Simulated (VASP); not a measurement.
Write the native input for VASP 6.6.1 that does the following.

```
Task                   : relaxation of cell and atoms
Functional             : PBE
Potentials or basis    : VASP PAW PBE potentials, release 64 (Hf_pv, Br)
Cutoff                 : 500 eV
k mesh                 : 5 × 5 × 5
Occupations            : gaussian, width 0.2 eV
Spin                   : no spin polarisation
Dipole correction      : no
Further INCAR settings : ALGO = Normal; EDIFF = 1e-07; IBRION = 2; EDIFFG = -0.08; NSW = 36; ISIF = 3
```

The structure of Hf2Br lies in POSCAR:

```
Hf2Br
1.0
    2.8216137600      1.6290594600      2.7143379700
   -2.8216137600      1.6290594600      2.7143379700
    0.0000000000     -3.2581189300      2.7143379700
Hf Br
2 1
Direct
    0.2077623900      0.2077623900      0.2077623900
    0.7922376100      0.7922376100      0.7922376100
    0.5000000000      0.5000000000      0.5000000000
```

The cell was generated, and may not be a known phase.

These files were run (other wordings do the same):

INCAR

```
SYSTEM = Hf2Br
PREC = Accurate ; ENCUT = 500
EDIFF = 1E-7 ; ISMEAR = 0
SIGMA = 0.2 ; LREAL = .FALSE.
LASPH = .TRUE. ; NELM = 120
ALGO = Normal ; ISIF = 3
LWAVE = .FALSE. ; LCHARG = .FALSE.
GGA = PE ; IBRION = 2
NSW = 36 ; EDIFFG = -0.08
GGA_COMPAT = .FALSE. ; NELMIN = 4
```

KPOINTS

```
regular mesh
0
G
  5 5 5
  0 0 0
```

Potentials or basis: VASP PAW PBE potentials, release 64 (Hf_pv, Br).

Run with:

```console
$ cat potpaw_PBE.64/Hf_pv/POTCAR potpaw_PBE.64/Br/POTCAR > POTCAR
$ mpirun -np 1 vasp_std > vasp.out
```

Results of the run:

The relaxed volume is 22.86 Å³/atom. The relaxed cell is a = 4.165 Å, b = 4.165 Å, c = 4.165 Å, α = 78.81°, β = 78.81°, γ = 78.81° and the space group after relaxing (to 0.1 Å) is R-3m (No. 166). The energy gained by relaxing is 242.6 meV/atom, the ionic steps are 9 and the pressure after relaxing is -0.3 GPa. The largest force after relaxing is 0.033 eV/Å and the band gap on the k mesh is zero (an odd number of electrons rules out a gap without spin polarisation).

Caveat: spin-orbit coupling is left out, which moves the levels of the heavy elements; the relaxation stopped at a loose force limit of 0.08 eV/Å, so its end isn't a converged minimum.

Wall time 95 s on 1 thread of Intel(R) Xeon(R) Processor (Emerald Rapids), on a shared host, peak memory 0.2 GiB.
